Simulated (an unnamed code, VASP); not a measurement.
P in VASP and in the unnamed code

INCAR

```
SYSTEM = P
PREC = Accurate
ENCUT = 520
EDIFF = 1E-6
ISMEAR = 0
SIGMA = 0.1
LREAL = .False.
LASPH = .True.
NELM = 60
ALGO = Normal
ISIF = 2
LWAVE = .False.
LCHARG = .True.
GGA = PE
LELF = .True.
LVHAR = .True.
NBANDS = 14
```

The input KPOINTS:

```
Automatic mesh
0
Gamma
  6 6 4
  0 0 0
```

File POSCAR:

```
P
1.0
    3.4114973400      0.0000000000      0.0000000000
    0.0000000000      3.4114973400      0.0000000000
    0.0000000000      0.0000000000      5.5081239000
P
3
Direct
    0.0000000000      0.5000000000      0.5000000000
    0.5000000000      0.0000000000      0.5000000000
    0.5000000000      0.5000000000      0.0000000000
```

Input for the unnamed code:

```yaml
crystal:
  lattice:
    - [3.41149734, 0.0, 0.0]
    - [0.0, 3.41149734, 0.0]
    - [0.0, 0.0, 5.5081239]
  atoms:
    - { symbol: P, position: [0.0, 0.5, 0.5] }
    - { symbol: P, position: [0.5, 0.0, 0.5] }
    - { symbol: P, position: [0.5, 0.5, 0.0] }
basis:
  ecutwfc: 420
kpoints:
  mp_grid: { grid: [6, 6, 4] }
hamiltonian:
  xc: pbe
scf:
  occupations: { method: gaussian, width: 0.1 }
  lower_state_search: "off"
output:
  forces: true
  stress: true
  eigenvalues: true
```

Alike in both runs: task single point; functional PBE; k mesh 6 × 6 × 4; occupations gaussian, width 0.1 eV; no spin polarisation.

|  | VASP | unnamed code |
| --- | --- | --- |
| version | VASP 6.6.1 | unnamed code |
| potentials or method | VASP PAW PBE potentials, release 64 (P) | scalar-relativistic, plane waves, PAW |
| plane-wave cutoff (eV) | 520 | 420 |
| valence electrons in the cell | 15 | 15 |

|  | VASP | unnamed code | unnamed code less VASP |
| --- | --- | --- | --- |
| gap on the k mesh at the Fermi level (eV) | none | none | - |
| pressure (GPa) | -10.6 | -10.5 | +0.09 |
| traceless stress, the component that is largest in VASP (GPa) | -4.14 | -4.20 | -0.060 |

A gap of «none» marks a metal or a gap that the smearing closes.

Run times:

|  | VASP | unnamed code |
| --- | --- | --- |
| wall time | not given | 2.9 s |
| run on | 1 core | 1 thread |
| processor | Intel Xeon 8259CL | Intel Xeon at 2.5 GHz (Skylake/Cascade Lake) |
| launch command | `mpirun -np 1 vasp_std > vasp.out` | `dft run input.yaml --threads 1 --pin off --max-ram 2560MiB --backend cpu --events-out ev --progress --plain --runs-dir out` |

Each time is that of a single run on a shared host, so it is rough. A time includes anything else that the run computed. The unnamed code was a development build. These times show the scale of the cost.
